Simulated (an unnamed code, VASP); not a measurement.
# One calculation of Ag2ClF, two programs

```
Ag Cl F
1.0
     1.95443    1.12839    5.25131
    -1.95443    1.12839    5.25131
     0.00000   -2.25678    5.25131
Ag Cl F
2 1 1
Direct
  0.26421 0.26421 0.26421
  0.73579 0.73579 0.73579
  0.50000 0.50000 0.50000
  0.00000 0.00000 0.00000
```

Alike in both runs: task electric field gradients; functional PBE; dispersion D3(BJ); k mesh 12 × 12 × 12; occupations fermi-dirac, width 0.15 eV; no spin polarisation.

|  | VASP | unnamed code |
| --- | --- | --- |
| version | VASP 6.6.1 | unnamed code |
| potentials or method | VASP PAW PBE potentials, release 64 (Ag, Cl, F) | scalar-relativistic, plane waves, PAW |
| plane-wave cutoff (eV) | 520 | 420 |
| valence electrons in the cell | 36 | 52 |

The unnamed code gave:

| Quantity | Value |
| --- | --- |
| gap on the k mesh at the Fermi level (eV) | none |
| pressure (GPa) | 0.0 |
| size of Vzz on the site where it differs most (V/Å²) | 32.1 |

**Question.** What did VASP give for the same quantities?

**Answer.** gap on the k mesh at the Fermi level (eV): none; pressure (GPa): -0.2; size of Vzz on the site where it differs most (V/Å²): 27.8.

A gap of «none» marks a metal or a gap that the smearing closes. VASP's potentials hold 36 valence electrons a cell and the unnamed code's 52, so a difference there can come from the potentials and not from the codes.
